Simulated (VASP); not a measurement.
# GaP in VASP: notebook

Runs on GaP. Level: HSE06. Tasks: single point.

Program: VASP 6.6.1. These are calculated values, not measurements. Logs are shortened: lines on timing, memory, paths and dates and some standing lists are left out, and cuts for length are marked.

## 1. The cell of the first run

The structure is cubic, space group F-43m (No. 216). The conventional cell has a = 5.451 Å, b = 5.451 Å, c = 5.451 Å, α = 90.00°, β = 90.00°, γ = 90.00°. Within 3.1 Å of Ga (site symmetry -43m) lie 4 P at 2.36 Å. P (site symmetry -43m) has 4 Ga at 2.36 Å within 3.1 Å.

## 2. Single point, HSE06

Input file POSCAR:

```
GaP
1.0
    0.0000000000      2.7253992874      2.7253992874
    2.7253992874      0.0000000000      2.7253992874
    2.7253992874      2.7253992874      0.0000000000
Ga P
1 1
Direct
    0.0000000000      0.0000000000      0.0000000000
    0.2500000000      0.2500000000      0.2500000000
```

Input file INCAR.step1:

```
SYSTEM = GaP
ALGO = Normal
EDIFF = 1E-5
ENCUT = 520
GGA = PE
ISIF = 2
ISMEAR = 0
LASPH = .TRUE.
LREAL = .FALSE.
LWAVE = .TRUE.
NBANDS = 16
NELM = 100
PREC = Accurate
SIGMA = 0.01
```

Input file INCAR.step2:

```
SYSTEM = GaP
ALGO = Normal
EDIFF = 1E-7
ENCUT = 520
GGA = PE
HFSCREEN = 0.2079
ISIF = 2
ISMEAR = 0
ISTART = 1
LASPH = .TRUE.
LCHARG = .TRUE.
LELF = .TRUE.
LHFCALC = .TRUE.
LREAL = .FALSE.
LVHAR = .TRUE.
LWAVE = .FALSE.
NBANDS = 16
NELM = 100
PREC = Accurate
PRECFOCK = Normal
SIGMA = 0.01
```

Input file KPOINTS:

```
k-points
0
G
  6 6 6
  0 0 0
```

Potentials or basis: VASP PAW PBE potentials, release 64 (Ga_d, P).

Run with:

```bash
$ cat potpaw_PBE.64/Ga_d/POTCAR potpaw_PBE.64/P/POTCAR > POTCAR
$ cp INCAR.step1 INCAR
$ mpirun -np 1 vasp_std > vasp.out
$ cp INCAR.step2 INCAR
$ mpirun -np 1 vasp_std > vasp.out
```

OUTCAR:

```text
SYSTEM = GaP
   EDIFF = 1E-7
   ENCUT = 520
   GGA = PE
   HFSCREEN = 0.2079
   ISIF = 2
   ISMEAR = 0
   ISTART = 1
   LASPH = .TRUE.
   LHFCALC = .TRUE.
   LREAL = .FALSE.
   NELM = 100
   PREC = Accurate
   PRECFOCK = Normal

 ion  position               nearest neighbor table
   1  0.000  0.000  0.000-   2 2.36   2 2.36   2 2.36   2 2.36
   2  0.250  0.250  0.250-   1 2.36   1 2.36   1 2.36   1 2.36

  LATTYP: Found a face centered cubic cell.
 ALAT       =     5.4507985748

  Lattice vectors:

 A1 = (   0.0000000000,   2.7253992874,   2.7253992874)
 A2 = (   2.7253992874,   0.0000000000,   2.7253992874)
 A3 = (   2.7253992874,   2.7253992874,   0.0000000000)

Analysis of symmetry for initial positions (statically):
=====================================================================
 Subroutine PRICEL returns:
 Original cell was already a primitive cell.

 Routine SETGRP: Setting up the symmetry group for a
 face centered cubic supercell.

 Subroutine GETGRP returns: Found 24 space group operations
 (whereof 24 operations were pure point group operations)
 out of a pool of 48 trial point group operations.

The static configuration has the point symmetry T_d .

Analysis of symmetry for dynamics (positions and initial velocities):
=====================================================================
 Subroutine PRICEL returns:
 Original cell was already a primitive cell.

 Routine SETGRP: Setting up the symmetry group for a
 face centered cubic supercell.

 Subroutine GETGRP returns: Found 24 space group operations
 (whereof 24 operations were pure point group operations)
 out of a pool of 48 trial point group operations.

The dynamic configuration has the point symmetry T_d .

 Subroutine INISYM returns: Found 24 space group operations
 (whereof 24 operations are pure point group operations),
 and found     1 'primitive' translations

----------------------------------------------------------------------------------------

                                     Primitive cell

  volume of cell :      40.4874

  direct lattice vectors                    reciprocal lattice vectors
     0.000000000  2.725399287  2.725399287    -0.183459357  0.183459357  0.183459357
     2.725399287  0.000000000  2.725399287     0.183459357 -0.183459357  0.183459357
     2.725399287  2.725399287  0.000000000     0.183459357  0.183459357 -0.183459357

  length of vectors
     3.854296635  3.854296635  3.854296635     0.317760927  0.317760927  0.317760927

  position of ions in fractional coordinates (direct lattice)
     0.000000000  0.000000000  0.000000000
     0.250000000  0.250000000  0.250000000

  ion indices of the primitive-cell ions
   primitive index   ion index
                 1           1
                 2           2

----------------------------------------------------------------------------------------

 KPOINTS: k-points

Automatic generation of k-mesh.
 Grid dimensions read from file:
 generate k-points for:    6    6    6

 Generating k-lattice:

  Cartesian coordinates                     Fractional coordinates (reciprocal lattice)
    -0.030576559  0.030576559  0.030576559     0.166666667  0.000000000  0.000000000
     0.030576559 -0.030576559  0.030576559     0.000000000  0.166666667  0.000000000
     0.030576559  0.030576559 -0.030576559     0.000000000  0.000000000  0.166666667

  Length of vectors
     0.052960154  0.052960154  0.052960154

  Shift w.r.t. Gamma in fractional coordinates (k-lattice)
     0.000000000  0.000000000  0.000000000

 Subroutine IBZKPT returns following result:
 ===========================================

 Found     16 irreducible k-points:

 Following reciprocal coordinates:
            Coordinates               Weight
  0.000000  0.000000  0.000000      1.000000
  0.166667  0.000000  0.000000      8.000000
  0.333333  0.000000  0.000000      8.000000
  0.500000  0.000000  0.000000      4.000000
  0.166667  0.166667  0.000000      6.000000
  0.333333  0.166667  0.000000     24.000000
[... 8 lines left out ...]
 -0.333333  0.333333  0.166667     24.000000
 -0.333333  0.500000  0.166667     12.000000
   k-points           NKPTS =     16   k-points in BZ     NKDIM =    216   number of bands    NBANDS=     16
   number of dos      NEDOS =    301   number of ions     NIONS =      2
   total plane-waves  NPLWV =  27000
   dimension x,y,z NGX =    30 NGY =   30 NGZ =   30
   dimension x,y,z NGXF=    60 NGYF=   60 NGZF=   60
   ions per type =               1   1
   NGX,Y,Z   is equivalent  to a cutoff of  12.94, 12.94, 12.94 a.u.
   NGXF,Y,Z  is equivalent  to a cutoff of  25.88, 25.88, 25.88 a.u.
 SYSTEM =  GaP
   PREC   = accura    normal or accurate (medium, high low for compatibility)
   ISTART =      1    job   : 0-new  1-cont  2-samecut
   ICHARG =      0    charge: 1-file 2-atom 10-const
   ISPIN  =      1    spin polarized calculation?
   LNONCOLLINEAR =      F non collinear calculations
   LSORBIT =      F    spin-orbit coupling
   LASPH  =      T    aspherical Exc in radial PAW
   ENCUT  =  520.0 eV  38.22 Ry    6.18 a.u.   7.17  7.17  7.17*2*pi/ulx,y,z
   NELM   =    100;   NELMIN=  2; NELMDL=  0     # of ELM steps
   EDIFF  = 0.1E-06   stopping-criterion for ELM
   LREAL  =      F    real-space projection
   EDIFFG = 0.1E-05   stopping-criterion for IOM
   NSW    =      0    number of steps for IOM
   IBRION =     -1    ionic relax: 0-MD 1-quasi-New 2-CG
   NFREE  =      0    steps in history (QN), initial steepest desc. (CG)
   ISIF   =      2    stress and relaxation
   ISYM   =      3    0-nonsym 1-usesym 2-fastsym
   POTIM  = 0.5000    time-step for ionic-motion
   TEBEG  =    0.0;   TEEND  =   0.0 temperature during run
   PSTRESS=    0.0 pullay stress
   NELECT =      18.0000    total number of electrons
   NUPDOWN=      -1.0000    fix difference up-down
   EMIN   =  10.00;   EMAX   =-10.00  energy-range for DOS
   EFERMI =   0.00;   METHOD = LEGACY
   ISMEAR =     0;   SIGMA  =   0.01  broadening in eV -4-tet -1-fermi 0-gaus
   EFERMI_NEDOS =   21; number of points for ismear=-14 and -15
   IALGO  =     38    algorithm
   IMIX   =      1    mixing-type and parameters
     AMIX     =   0.40;   BMIX     =  1.00
     AMIX_MAG =   1.60;   BMIX_MAG =  1.00
  volume/ion in A,a.u.               =      20.24       136.61
  Fermi-wavevector in a.u.,A,eV,Ry     =   1.249469  2.361154 21.241050  1.561173
  Thomas-Fermi vector in A             =   2.383508
   LORBIT       =      0    0 simple, 1 ext, 2 COOP (PROOUT), +10 PAW based schemes
   GGA     = PE    functional components
   LHFCALC =     T    Hartree Fock is set to
   PRECFOCK=normal    Normal, Fast or Accurate (Low or Medium for compatibility)
   ENCUT4O =  -1.0   cutoff for four orbital integrals eV
   NKREDX  =     1    reduce k-point grid by
   NKREDY  =     1    reduce k-point grid by
   NKREDZ  =     1    reduce k-point grid by
   AEXX    =    0.2500 exact exchange contribution
   HFSCREEN=    0.2079 screening length (either q_TF or 0.3 A-1)
   HFSCREENC=   0.2079 screening length for correlation (either q_TF or 0.3 A-1)
   ENCUTFOCK=  -1.0 apply spherical cutoff to Coloumb kernel
   IVDW    =     0    specifies the selected vdW correction
   LEPSILON=     F    determine dielectric tensor
   LRPA    =     F    only Hartree local field effects (RPA)
 non-spin polarized calculation
 Gauss-broadening in eV      SIGMA  =   0.01
  energy-cutoff  :      520.00
  volume of cell :       40.49
 maximum number of plane-waves:      1113
 NGX is ok and might be reduce to    30

 number of electron      17.9999989 magnetization

 Free energy of the ion-electron system (eV)
  ---------------------------------------------------
  ext. energy  EPLUGINS =         0.00000000
  ---------------------------------------------------
  free energy    TOTEN  =       -10.78003015 eV

  energy without entropy =      -10.78003015  energy(sigma->0) =      -10.78003015

 E-fermi :   4.3280     XC(G=0):  -8.1557

 val. band max:        4.2138802250   @ k =   0.0000   0.0000   0.0000
 cond. band min:       6.5067486097   @ k =   0.5000   0.5000   0.0000
 fundamental gap:      2.2928683848
 Fermi energy:         4.3280217511

 k-point     1 :       0.0000    0.0000    0.0000
  band No.  band energies     occupation
      1     -12.8403      2.00000
      2     -12.8403      2.00000
      3     -12.8403      2.00000
      4     -12.7393      2.00000
      5     -12.7393      2.00000
      6      -9.5650      2.00000
[... 8 lines left out ...]
     15      15.1161      0.00000
     16      15.1161      0.00000

 k-point     2 :       0.1667    0.0000    0.0000
  band No.  band energies     occupation
      1     -12.8552      2.00000
      2     -12.8331      2.00000
      3     -12.8331      2.00000
      4     -12.7393      2.00000
      5     -12.7393      2.00000
      6      -9.1835      2.00000
[... 8 lines left out ...]
     15      14.2143      0.00000
     16      15.3619      0.00000

 k-point     3 :       0.3333    0.0000    0.0000
  band No.  band energies     occupation
      1     -12.8837      2.00000
      2     -12.8211      2.00000
      3     -12.8211      2.00000
      4     -12.7367      2.00000
      5     -12.7367      2.00000
      6      -8.1607      2.00000
[... 8 lines left out ...]
     15      14.9743      0.00000
     16      14.9743      0.00000

 k-point     4 :       0.5000    0.0000    0.0000
  band No.  band energies     occupation
      1     -12.8975      2.00000
      2     -12.8167      2.00000
      3     -12.8167      2.00000
      4     -12.7338      2.00000
      5     -12.7338      2.00000
      6      -7.3384      2.00000
[... 8 lines left out ...]
     15      17.2104      0.00000
     16      17.2104      0.00000

 k-point     5 :       0.1667    0.1667    0.0000
  band No.  band energies     occupation
      1     -12.8670      2.00000
      2     -12.8259      2.00000
      3     -12.8259      2.00000
      4     -12.7457      2.00000
      5     -12.7345      2.00000
      6      -9.0555      2.00000
[... 8 lines left out ...]
     15      15.5823      0.00000
     16      16.2546      0.00000

 k-point     6 :       0.3333    0.1667    0.0000
  band No.  band energies     occupation
      1     -12.8893      2.00000
      2     -12.8154      2.00000
      3     -12.8125      2.00000
      4     -12.7490      2.00000
      5     -12.7309      2.00000
      6      -8.2308      2.00000
[... 8 lines left out ...]
     15      16.1432      0.00000
     16      16.9956      0.00000
[... 115 lines left out ...]
 k-point    13 :       0.5000    0.5000    0.0000
  band No.  band energies     occupation
      1     -12.9330      2.00000
      2     -12.7808      2.00000
      3     -12.7808      2.00000
      4     -12.7703      2.00000
      5     -12.7203      2.00000
      6      -6.3625      2.00000
[... 8 lines left out ...]
     15      17.9648      0.00000
     16      18.4808      0.00000

 k-point    14 :       0.5000    0.3333    0.1667
  band No.  band energies     occupation
      1     -12.9045      2.00000
      2     -12.8083      2.00000
      3     -12.7983      2.00000
      4     -12.7519      2.00000
      5     -12.7300      2.00000
      6      -7.3166      2.00000
[... 8 lines left out ...]
     15      17.3444      0.00000
     16      18.9125      0.00000

 k-point    15 :      -0.3333    0.3333    0.1667
  band No.  band energies     occupation
      1     -12.9088      2.00000
      2     -12.8083      2.00000
      3     -12.7919      2.00000
      4     -12.7494      2.00000
      5     -12.7328      2.00000
      6      -6.6172      2.00000
[... 8 lines left out ...]
     15      18.0281      0.00000
     16      18.3444      0.00000

 k-point    16 :      -0.3333    0.5000    0.1667
  band No.  band energies     occupation
      1     -12.9194      2.00000
      2     -12.7984      2.00000
      3     -12.7836      2.00000
      4     -12.7587      2.00000
      5     -12.7278      2.00000
      6      -6.2923      2.00000
[... 8 lines left out ...]
     15      17.5064      0.00000
     16      19.2681      0.00000

------------------------ aborting loop because EDIFF is reached ----------------------------------------

  FORCE on cell =-STRESS in cart. coord.  units (eV):
  Direction    XX          YY          ZZ          XY          YZ          ZX
  --------------------------------------------------------------------------------------
  -------------------------------------------------------------------------------------
  Total        0.1334370      0.1334370      0.1334370      0.0000000      0.0000000      0.0000000
  in kB        5.2803942      5.2803942      5.2803942      0.0000000      0.0000000      0.0000000
  external PRESSURE =       5.2803942 kB  Pullay stress =       0.0000000 kB

 VOLUME and BASIS-vectors are now :
 -----------------------------------------------------------------------------
  energy-cutoff  :      520.00
  volume of cell :       40.49
      direct lattice vectors                 reciprocal lattice vectors
     0.000000000  2.725399287  2.725399287    -0.183459357  0.183459357  0.183459357
     2.725399287  0.000000000  2.725399287     0.183459357 -0.183459357  0.183459357
     2.725399287  2.725399287  0.000000000     0.183459357  0.183459357 -0.183459357

 POSITION                                       TOTAL-FORCE (eV/Angst)
 -----------------------------------------------------------------------------------
      0.00000      0.00000      0.00000        -0.000000     -0.000000     -0.000000
      1.36270      1.36270      1.36270         0.000000      0.000000      0.000000
 -----------------------------------------------------------------------------------
    total drift:                               -0.000004     -0.000010     -0.000005

  FREE ENERGIE OF THE ION-ELECTRON SYSTEM (eV)
  ---------------------------------------------------
  free  energy   TOTEN  =       -10.7800301540 eV

  energy  without entropy=      -10.7800301540  energy(sigma->0) =      -10.78003015
```

Run time: 1.7 h. Hardware: 1 thread of Intel Xeon 8259CL, shared host; peak memory 0.29 GiB.

What came out:

```
Free energy            : -10.7800 eV
Pressure               : 0.5 GPa
Band gap on the k mesh : 2.29 eV (least direct gap 2.79 eV)
```

Levels at points of the mesh, in eV from the valence-band top:
```tsv
k point	band 7	band 8	band 9	band 10	band 11	band 12
(0.00, 0.00, 0.00)	0.00	0.00	0.00	2.79	4.77	4.77
(0.50, 0.00, 0.00)	-7.23	-1.21	-1.21	2.51	5.62	5.62
(0.50, 0.50, 0.00)	-7.33	-2.92	-2.92	2.29	2.56	12.06
```

Caveat: the PAW data sets were made with another functional, which shifts forces and pressure a little. A k mesh can miss the band edges.

## 3. Single point, HSE06 (uniaxial z strain -3.0%)

Input file POSCAR:

```
GaP
1.0
    0.0000000000      2.7253992874      2.6436373088
    2.7253992874      0.0000000000      2.6436373088
    2.7253992874      2.7253992874      0.0000000000
Ga P
1 1
Direct
    0.0000000000      0.0000000000      0.0000000000
    0.2500000000      0.2500000000      0.2500000000
```

Input file INCAR.step1:

```
ALGO = Normal ; EDIFF = 1E-5
ENCUT = 520 ; GGA = PE
ISIF = 2 ; ISMEAR = 0
LASPH = T ; LREAL = F
LWAVE = T ; NBANDS = 16
NELM = 80 ; PREC = Accurate
SIGMA = 0.01
```

Input file INCAR.step2:

```
ALGO = Normal ; EDIFF = 1E-6
ENCUT = 520 ; GGA = PE
HFSCREEN = 0.2079 ; ISIF = 2
ISMEAR = 0 ; ISTART = 1
LASPH = T ; LCHARG = T
LELF = T ; LHFCALC = T
LREAL = F ; LVHAR = T
LWAVE = F ; NBANDS = 16
NELM = 80 ; PREC = Accurate
PRECFOCK = Normal ; SIGMA = 0.01
```

Input file KPOINTS:

```
k-points
0
Gamma
  6 6 6
```

Potentials or basis: VASP PAW PBE potentials, release 64 (Ga_d, P).

Run with:

```bash
$ cat potpaw_PBE.64/Ga_d/POTCAR potpaw_PBE.64/P/POTCAR > POTCAR
$ cp INCAR.step1 INCAR
$ mpirun -np 1 vasp_std > vasp.out
$ cp INCAR.step2 INCAR
$ mpirun -np 1 vasp_std > vasp.out
```

Run time: 2.4 h. Hardware: 1 thread of Oxide Virtual Turin-like, shared host; peak memory 0.27 GiB.

Results (log left out):

* Free energy: -10.7592 eV
* Pressure: 3.4 GPa
* Band gap on the k mesh: 1.97 eV (least direct gap 2.95 eV)

Stress tensor (GPa, compression positive):
```
2.66 0.00 0.00
0.00 2.66 0.00
0.00 0.00 5.01
```

Levels at points of the mesh, in eV from the valence-band top:
```
           k point  band 7  band 8  band 9  band 10  band 11  band 12
(0.00, 0.00, 0.00)   -0.18   -0.18    0.00     2.95     4.62     4.68
(0.50, 0.00, 0.00)   -7.54   -1.51   -1.24     2.47     5.36     5.66
(0.50, 0.50, 0.00)   -7.45   -3.31   -3.31     1.97     2.21    12.17
(0.50, 0.00, 0.50)   -7.68   -3.09   -3.06     2.19     2.52    12.11
```

Caveat: the cell differs from its parent crystal (uniaxial z strain -3.0%); the cell stands under pressure; the PAW data sets were made with another functional, which shifts forces and pressure a little.
